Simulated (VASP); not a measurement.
A run of VASP 6.6.1:

File INCAR:

```
SYSTEM = ZnS
  PREC = Accurate
  ENCUT = 500
  EDIFF = 1E-6
  ISMEAR = 0
  SIGMA = 0.01
  LREAL = .False.
  LASPH = .True.
  NELM = 120
  ALGO = Normal
  ISIF = 2
  LWAVE = .False.
  LCHARG = .False.
  GGA = PE
  NBANDS = 26
  GGA_COMPAT = .False.
```

Contents of KPOINTS:

```
regular mesh
0
Gamma
  9 9 4
  0 0 0
```

POSCAR

```
ZnS
1.0
    3.8540913567      0.0000000000      0.0000000000
   -1.9270456783      3.3377410234      0.0000000000
    0.0000000000      0.0000000000      6.2425029846
Zn S
2 2
Direct
    0.3333333333      0.6666666667     -0.0008252186
    0.6666666667      0.3333333333      0.4991747814
    0.3333333333      0.6666666667      0.3758252186
    0.6666666667      0.3333333333      0.8758252186
```

Potentials or basis: VASP PAW PBE potentials, release 64 (Zn, S).

Run with:

```bash
$ cat potpaw_PBE.64/Zn/POTCAR potpaw_PBE.64/S/POTCAR > POTCAR
$ mpirun -np 1 vasp_std > vasp.out
```

Hardware: 1 thread of Intel Xeon 8481C (shared host).

**Question.** Estimate the wall time of this run.

**Answer.** It took 50 s on 1 thread of Intel Xeon 8481C, on a shared host, peak memory 0.22 GiB. Counts: scf iterations 14, k points 36.
